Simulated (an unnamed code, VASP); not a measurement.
**BaCo3: VASP beside the unnamed code**

The input INCAR:

```
PREC = Accurate
ENCUT = 520
EDIFF = 1E-7
ISMEAR = 0
SIGMA = 0.05
LREAL = F
LASPH = T
NELM = 150
ALGO = Normal
ISIF = 2
LWAVE = F
LCHARG = T
ISPIN = 2
MAGMOM = 0 1.51 1.51 1.51
LORBIT = 11
LMAXMIX = 4
GGA = PS
LELF = T
LVHAR = T
NBANDS = 30
```

KPOINTS

```
regular mesh
0
Gamma
  8 8 8
```

Contents of POSCAR:

```
BaCo3
1.0
    3.9724847878      0.0000000000      0.0000000000
    0.0000000000      3.9724847878      0.0000000000
    0.0000000000      0.0000000000      3.9724847878
Ba Co
1 3
Direct
    0.0000000000      0.0000000000      0.0000000000
    0.0000000000      0.5000000000      0.5000000000
    0.5000000000      0.5000000000      0.0000000000
    0.5000000000      0.0000000000      0.5000000000
```

Input for the unnamed code:

```yaml
crystal:
  lattice:
    - [3.9724847878, 0.0, 0.0]
    - [0.0, 3.9724847878, 0.0]
    - [0.0, 0.0, 3.9724847878]
  atoms:
    - { symbol: Ba, position: [0.0, 0.0, 0.0] }
    - { symbol: Co, position: [0.0, 0.5, 0.5], spin: 1.51 }
    - { symbol: Co, position: [0.5, 0.5, 0.0], spin: 1.51 }
    - { symbol: Co, position: [0.5, 0.0, 0.5], spin: 1.51 }
basis:
  ecutwfc: 420
  ecutrho_ratio: 4
kpoints:
  mp_grid: { grid: [8, 8, 8] }
hamiltonian:
  xc: pbesol
scf:
  occupations: { method: gaussian, width: 0.05 }
output:
  forces: true
  stress: true
  eigenvalues: true
  populations: true
magnetization:
  spin_polarized: true
```

Alike in both runs: task single point; functional PBEsol; k mesh 8 × 8 × 8; occupations gaussian, width 0.05 eV; collinear spin.

```csv
,VASP,unnamed code
version,VASP 6.6.1,unnamed code
potentials or method,"VASP PAW PBE potentials, release 64 (Ba_sv, Co)","scalar-relativistic, plane waves, PAW"
plane-wave cutoff (eV),520,420
valence electrons in the cell,37,61
```

|  | VASP | unnamed code | unnamed code less VASP |
| --- | --- | --- | --- |
| pressure (GPa) | 1.0 | -3.0 | -4.05 |
| net moment per atom (μB) | 0.97 | 0.96 | -0.006 |
| size of the moment on the site where the two differ most (μB) | 0.13 | 0.06 | -0.078 |

VASP's potentials were made for PBE, not for PBEsol. Site moments also hang on the region over which each program counts them. One of these differences is far larger than is usual between the two programs; its cause wasn't traced. The functional is the same, so the differences come from potentials, cutoffs and numerics. VASP's potentials hold 37 valence electrons a cell and the unnamed code's 61, so a difference there can come from the potentials and not from the codes.

Spin-orbit coupling is off throughout.
